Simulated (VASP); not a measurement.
# SnO (P4/nmm) in VASP: single point with PBEsol

Aim: the single point of SnO with PBEsol.

Everything below comes from runs of VASP 6.6.1. Logs are shortened: lines on timing, memory, paths and dates and some standing lists are left out, and cuts for length are marked.

### Step 1. The cell of the first run

Symmetry: P4/nmm, No. 129, tetragonal system. Conventional cell: a = 3.671 Å, b = 3.671 Å, c = 5.035 Å, α = 90.00°, β = 90.00°, γ = 90.00°. Sn (site symmetry 4mm) has 4 O at 2.20 Å within 2.9 Å. Within 2.9 Å of O (site symmetry -4m2) lie 4 Sn at 2.20 Å and 4 O at 2.60 Å.

### Step 2. Single point, PBEsol

File INCAR:

```
ALGO = Normal
EDIFF = 1E-6
ENCUT = 1340
GGA = PS
GGA_COMPAT = F
ISIF = 2
ISMEAR = 0
LASPH = T
LCHARG = F
LREAL = F
LWAVE = F
NBANDS = 28
NELM = 120
PREC = Accurate
SIGMA = 0.15
```

File KPOINTS:

```
k-points
0
Gamma
  10 10 8
```

File POSCAR:

```
SnO
1.0
    3.6715000000      0.0000000000      0.0000000000
    0.0000000000      3.6715000000      0.0000000000
    0.0000000000      0.0000000000      5.0349000000
Sn O
2 2
Direct
    0.0000000000      0.5000000000      0.2425296443
    0.5000000000      0.0000000000      0.7574703557
    0.0000000000      0.0000000000      0.0000000000
    0.5000000000      0.5000000000      0.0000000000
```

Potentials or basis: VASP PAW PBE potentials, release 64 (Sn_d, O_h).

On the command line:

```sh
cat potpaw_PBE.64/Sn_d/POTCAR potpaw_PBE.64/O_h/POTCAR > POTCAR
mpirun -np 1 vasp_std > vasp.out
```

OUTCAR:

```text
EDIFF = 1E-6
   ENCUT = 1340
   GGA = PS
   ISIF = 2
   ISMEAR = 0
   LASPH = T
   LREAL = F
   NELM = 120
   PREC = Accurate

 ion  position               nearest neighbor table
   1  0.000  0.500  0.243-   3 2.20   4 2.20   3 2.20   4 2.20   2 3.56   2 3.56   2 3.56   2 3.56
                             2 3.67   2 3.67   2 3.67   2 3.67
   2  0.500  0.000  0.757-   3 2.20   4 2.20   4 2.20   3 2.20   1 3.56   1 3.56   1 3.56   1 3.56
                             1 3.67   1 3.67   1 3.67   1 3.67
   3  0.000  0.000  0.000-   1 2.20   2 2.20   1 2.20   2 2.20
   4  0.500  0.500  0.000-   1 2.20   2 2.20   2 2.20   1 2.20

  LATTYP: Found a simple tetragonal cell.
 ALAT       =     3.6715000000
 C/A-ratio  =     1.3713468610

  Lattice vectors:

 A1 = (   3.6715000000,   0.0000000000,   0.0000000000)
 A2 = (   0.0000000000,   3.6715000000,   0.0000000000)
 A3 = (   0.0000000000,   0.0000000000,   5.0349000000)

Analysis of symmetry for initial positions (statically):
=====================================================================
 Subroutine PRICEL returns:
 Original cell was already a primitive cell.

 Routine SETGRP: Setting up the symmetry group for a
 simple tetragonal supercell.

 Subroutine GETGRP returns: Found 16 space group operations
 (whereof  8 operations were pure point group operations)
 out of a pool of 16 trial point group operations.

The static configuration has the point symmetry D_2d.
 The point group associated with its full space group is D_4h.

Analysis of symmetry for dynamics (positions and initial velocities):
=====================================================================
 Subroutine PRICEL returns:
 Original cell was already a primitive cell.

 Routine SETGRP: Setting up the symmetry group for a
 simple tetragonal supercell.

 Subroutine GETGRP returns: Found 16 space group operations
 (whereof  8 operations were pure point group operations)
 out of a pool of 16 trial point group operations.

The dynamic configuration has the point symmetry D_2d.
 The point group associated with its full space group is D_4h.

 Subroutine INISYM returns: Found 16 space group operations
 (whereof  8 operations are pure point group operations),
 and found     1 'primitive' translations

----------------------------------------------------------------------------------------

                                     Primitive cell

  volume of cell :      67.8700

  direct lattice vectors                    reciprocal lattice vectors
     3.671500000  0.000000000  0.000000000     0.272368242  0.000000000  0.000000000
     0.000000000  3.671500000  0.000000000     0.000000000  0.272368242  0.000000000
     0.000000000  0.000000000  5.034900000     0.000000000  0.000000000  0.198613677

  length of vectors
     3.671500000  3.671500000  5.034900000     0.272368242  0.272368242  0.198613677

  position of ions in fractional coordinates (direct lattice)
     0.000000000  0.500000000  0.242529644
     0.500000000  0.000000000  0.757470356
     0.000000000  0.000000000  0.000000000
     0.500000000  0.500000000  0.000000000

  ion indices of the primitive-cell ions
   primitive index   ion index
                 1           1
                 2           2
                 3           3
                 4           4

----------------------------------------------------------------------------------------

 KPOINTS: k-points

Automatic generation of k-mesh.
 Grid dimensions read from file:
 generate k-points for:   10   10    8

 Generating k-lattice:

  Cartesian coordinates                     Fractional coordinates (reciprocal lattice)
     0.027236824  0.000000000  0.000000000     0.100000000  0.000000000  0.000000000
     0.000000000  0.027236824  0.000000000     0.000000000  0.100000000  0.000000000
     0.000000000  0.000000000  0.024826710     0.000000000  0.000000000  0.125000000

  Length of vectors
     0.027236824  0.027236824  0.024826710

  Shift w.r.t. Gamma in fractional coordinates (k-lattice)
     0.000000000  0.000000000  0.000000000

 Subroutine IBZKPT returns following result:
 ===========================================

 Found    105 irreducible k-points:

 Following reciprocal coordinates:
            Coordinates               Weight
  0.000000  0.000000  0.000000      1.000000
  0.100000  0.000000  0.000000      4.000000
  0.200000  0.000000  0.000000      4.000000
  0.300000  0.000000  0.000000      4.000000
  0.400000  0.000000  0.000000      4.000000
  0.500000  0.000000  0.000000      2.000000
[... 16 lines left out ...]
  0.100000  0.000000  0.125000      8.000000
  0.200000  0.000000  0.125000      8.000000
 [... further k-points ...]
   k-points           NKPTS =    105   k-points in BZ     NKDIM =    105   number of bands    NBANDS=     28
   number of dos      NEDOS =    301   number of ions     NIONS =      4
   total plane-waves  NPLWV = 138240
   dimension x,y,z NGX =    48 NGY =   48 NGZ =   60
   dimension x,y,z NGXF=    96 NGYF=   96 NGZF=  120
   ions per type =               2   2
   NGX,Y,Z   is equivalent  to a cutoff of  21.73, 21.73, 19.81 a.u.
   NGXF,Y,Z  is equivalent  to a cutoff of  43.47, 43.47, 39.62 a.u.
 SYSTEM =  unknown system
   PREC   = accura    normal or accurate (medium, high low for compatibility)
   ISTART =      0    job   : 0-new  1-cont  2-samecut
   ICHARG =      2    charge: 1-file 2-atom 10-const
   ISPIN  =      1    spin polarized calculation?
   LNONCOLLINEAR =      F non collinear calculations
   LSORBIT =      F    spin-orbit coupling
   LASPH  =      T    aspherical Exc in radial PAW
   ENCUT  = 1340.0 eV  98.49 Ry    9.92 a.u.  10.96 10.96 15.03*2*pi/ulx,y,z
   NELM   =    120;   NELMIN=  2; NELMDL= -5     # of ELM steps
   EDIFF  = 0.1E-05   stopping-criterion for ELM
   LREAL  =      F    real-space projection
   EDIFFG = 0.1E-04   stopping-criterion for IOM
   NSW    =      0    number of steps for IOM
   IBRION =     -1    ionic relax: 0-MD 1-quasi-New 2-CG
   NFREE  =      0    steps in history (QN), initial steepest desc. (CG)
   ISIF   =      2    stress and relaxation
   ISYM   =      2    0-nonsym 1-usesym 2-fastsym
   POTIM  = 0.5000    time-step for ionic-motion
   TEBEG  =    0.0;   TEEND  =   0.0 temperature during run
   PSTRESS=    0.0 pullay stress
   NELECT =      40.0000    total number of electrons
   NUPDOWN=      -1.0000    fix difference up-down
   EMIN   =  10.00;   EMAX   =-10.00  energy-range for DOS
   EFERMI =   0.00;   METHOD = LEGACY
   ISMEAR =     0;   SIGMA  =   0.15  broadening in eV -4-tet -1-fermi 0-gaus
   EFERMI_NEDOS =   21; number of points for ismear=-14 and -15
   IALGO  =     38    algorithm
   IMIX   =      4    mixing-type and parameters
     AMIX     =   0.40;   BMIX     =  1.00
     AMIX_MAG =   1.60;   BMIX_MAG =  1.00
  volume/ion in A,a.u.               =      16.97       114.50
  Fermi-wavevector in a.u.,A,eV,Ry     =   1.372573  2.593787 25.632795  1.883957
  Thomas-Fermi vector in A             =   2.498168
   LORBIT       =      0    0 simple, 1 ext, 2 COOP (PROOUT), +10 PAW based schemes
   GGA     = PS    functional components
   LHFCALC =     F    Hartree Fock is set to
   AEXX    =    0.0000 exact exchange contribution
   IVDW    =     0    specifies the selected vdW correction
   LEPSILON=     F    determine dielectric tensor
   LRPA    =     F    only Hartree local field effects (RPA)
 non-spin polarized calculation
 Gauss-broadening in eV      SIGMA  =   0.15
  energy-cutoff  :     1340.00
  volume of cell :       67.87
 maximum number of plane-waves:      7596
 NGX is ok and might be reduce to    48

 number of electron      40.0000002 magnetization

 Free energy of the ion-electron system (eV)
  ---------------------------------------------------
  ext. energy  EPLUGINS =         0.00000000
  ---------------------------------------------------
  free energy    TOTEN  =       -24.11291884 eV

  energy without entropy =      -24.11024475  energy(sigma->0) =      -24.11158179

 E-fermi :   7.8461     XC(G=0): -10.6505

 val. band max:        7.7310247741   @ k =   0.0000   0.0000   0.1250
 cond. band min:       7.8879434426   @ k =   0.1000   0.1000   0.0000
 fundamental gap:      0.1569186685
 Fermi energy:         7.8460672821

 k-point     1 :       0.0000    0.0000    0.0000
  band No.  band energies     occupation
      1     -14.3269      2.00000
      2     -13.9012      2.00000
      3     -13.8561      2.00000
      4     -13.8561      2.00000
      5     -13.8133      2.00000
      6     -13.7921      2.00000
[... 20 lines left out ...]
     27      14.3926      0.00000
     28      14.7481      0.00000

 k-point     2 :       0.1000    0.0000    0.0000
  band No.  band energies     occupation
      1     -14.3224      2.00000
      2     -13.8973      2.00000
      3     -13.8566      2.00000
      4     -13.8533      2.00000
      5     -13.8148      2.00000
      6     -13.7887      2.00000
[... 20 lines left out ...]
     27      14.5798      0.00000
     28      15.7852      0.00000

 k-point     3 :       0.2000    0.0000    0.0000
  band No.  band energies     occupation
      1     -14.3103      2.00000
      2     -13.9392      2.00000
      3     -13.8606      2.00000
      4     -13.8568      2.00000
      5     -13.8456      2.00000
      6     -13.8185      2.00000
[... 20 lines left out ...]
     27      14.8040      0.00000
     28      17.6356      0.00000

 k-point     4 :       0.3000    0.0000    0.0000
  band No.  band energies     occupation
      1     -14.2924      2.00000
      2     -14.0574      2.00000
      3     -13.8540      2.00000
      4     -13.8516      2.00000
      5     -13.8358      2.00000
      6     -13.8227      2.00000
[... 578 lines left out ...]
     27      14.2648      0.00000
     28      14.8501      0.00000

 k-point    23 :       0.1000    0.0000    0.1250
  band No.  band energies     occupation
      1     -14.3202      2.00000
      2     -13.9001      2.00000
      3     -13.8538      2.00000
      4     -13.8504      2.00000
      5     -13.8126      2.00000
      6     -13.7916      2.00000
[... 20 lines left out ...]
     27      14.5493      0.00000
     28      15.8067      0.00000

 k-point    24 :       0.2000    0.0000    0.1250
  band No.  band energies     occupation
      1     -14.3090      2.00000
      2     -13.9453      2.00000
      3     -13.8634      2.00000
      4     -13.8503      2.00000
      5     -13.8463      2.00000
      6     -13.8148      2.00000
[... 20 lines left out ...]
     27      14.8736      0.00000
     28      17.5849      0.00000

 [... further k-points ...]

------------------------ aborting loop because EDIFF is reached ----------------------------------------

  FORCE on cell =-STRESS in cart. coord.  units (eV):
  Direction    XX          YY          ZZ          XY          YZ          ZX
  --------------------------------------------------------------------------------------
  -------------------------------------------------------------------------------------
  Total        2.4070408      2.4070408     -1.1688356      0.0000000      0.0000000      0.0000000
  in kB       56.8219489     56.8219489    -27.5921852      0.0000000      0.0000000      0.0000000
  external PRESSURE =      28.6839042 kB  Pullay stress =       0.0000000 kB

 VOLUME and BASIS-vectors are now :
 -----------------------------------------------------------------------------
  energy-cutoff  :     1340.00
  volume of cell :       67.87
      direct lattice vectors                 reciprocal lattice vectors
     3.671500000  0.000000000  0.000000000     0.272368242  0.000000000  0.000000000
     0.000000000  3.671500000  0.000000000     0.000000000  0.272368242  0.000000000
     0.000000000  0.000000000  5.034900000     0.000000000  0.000000000  0.198613677

 POSITION                                       TOTAL-FORCE (eV/Angst)
 -----------------------------------------------------------------------------------
      0.00000      1.83575      1.22111        -0.000000     -0.000000     -0.275611
      1.83575      0.00000      3.81379         0.000000     -0.000000      0.275611
      0.00000      0.00000      0.00000        -0.000000     -0.000000      0.000000
      1.83575      1.83575      0.00000        -0.000000      0.000000      0.000000
 -----------------------------------------------------------------------------------
    total drift:                                0.000000      0.000000      0.000000

  FREE ENERGIE OF THE ION-ELECTRON SYSTEM (eV)
  ---------------------------------------------------
  free  energy   TOTEN  =       -24.1129188416 eV

  energy  without entropy=      -24.1102447480  energy(sigma->0) =      -24.11158179
```

It took 7.8 min on 1 thread of AMD EPYC 9R45 (Zen 5), shared host; peak memory 0.81 GiB.

What came out:

```yaml
Free_energy: -24.1129 eV
Pressure: 2.9 GPa
Largest_force: 0.276 eV/Å
Band_gap_on_the_k_mesh: zero (bands 20 and 21 overlap by 0.53 eV)
```

Forces in eV/Å, atoms in the order of the input:
```
Sn   0.000  0.000 -0.276
Sn   0.000  0.000  0.276
O    0.000  0.000  0.000
O    0.000  0.000  0.000
```

Caveat: the stress differs along the axes, from -3 to 6 GPa; semilocal functionals underestimate gaps, and a narrow one can read as zero; the PAW data sets were made with another functional, which shifts forces and pressure a little; spin-orbit coupling is left out, which moves the levels of the heavy elements.

The gap in the log of VASP goes by the Fermi energy; the results here count the filled bands.